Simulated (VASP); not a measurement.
Al2Ru3:

```
Al Ru
1.0
     4.01038    0.00000    0.00000
    -2.00519    3.47309    0.00000
     0.00000    0.00000    6.35268
Al Ru
2 3
Direct
  0.33333 0.66667 0.22304
  0.66667 0.33333 0.77696
  0.33333 0.66667 0.63003
  0.00000 0.00000 0.00000
  0.66667 0.33333 0.36997
```

The cell was built from a structure type or drawn by symmetry, and may not be a known phase.

| Property | Result |
| --- | --- |
| Program | VASP 6.6.1 |
| Task | relaxation of cell and atoms |
| Functional | PBE |
| Potentials or basis | VASP PAW PBE potentials, release 64 (Al, Ru_pv) |
| Cutoff | 500 eV |
| k mesh | 6 × 6 × 4 |
| Occupations | gaussian, width 0.1 eV |
| Spin | no spin polarisation |

At the start: pressure -13.7 GPa; volume 17.70 Å³/atom.

Question: How do energy, volume and symmetry change on relaxing?

Answer: Over 15 steps the energy falls by 341.7 meV/atom and the volume is 14.98 Å³/atom (-15.4 %); space group P-3m1 (No. 164, to 0.1 Å) before and after.

Step by step:
```tsv
step	energy change (eV)	largest force (eV/Å)	pressure (GPa)	volume (Å³)
1	0.0000	1.0964	-13.73	88.48
2	-0.1495	2.6281	22.65	70.43
3	-0.5605	1.8702	1.82	78.00
4	-0.8979	1.3794	2.00	76.78
5	-1.4258	0.2416	6.72	72.94
6	-1.6384	0.2576	-2.80	76.33
7	-1.6425	0.2653	-3.99	76.83
8	-1.7002	0.1330	-0.92	75.33
9	-1.7003	0.1261	-1.07	75.39
10	-1.7029	0.0899	0.39	74.78
11	-1.7030	0.0955	0.17	74.87
12	-1.7041	0.0816	0.15	74.87
13	-1.7065	0.0591	0.10	74.88
14	-1.7086	0.0404	0.07	74.88
15	-1.7086	0.0380	0.07	74.88
```

Final structure:
```xyz
5
Lattice="4.1060 0.0000 0.0000 -2.0530 3.5559 0.0000 0.0000 0.0000 5.1289" Properties=species:S:1:pos:R:3 pbc="T T T"
Al    0.0000    2.3706    0.7600
Al    2.0530    1.1853    4.3689
Ru    0.0000    2.3706    3.2417
Ru    0.0000    0.0000    0.0000
Ru    2.0530    1.1853    1.8872
```

Caveat: the volume moved by over 15 % at a fixed basis, so the end points are rough.

The PBE cell relaxation behind this (5 atoms in its input) took 14 min of wall time on one MPI rank of Intel Xeon 8259CL. Launch command: `mpirun -np 1 vasp_std > vasp.out`. The host was shared with other jobs, which can slow a run.
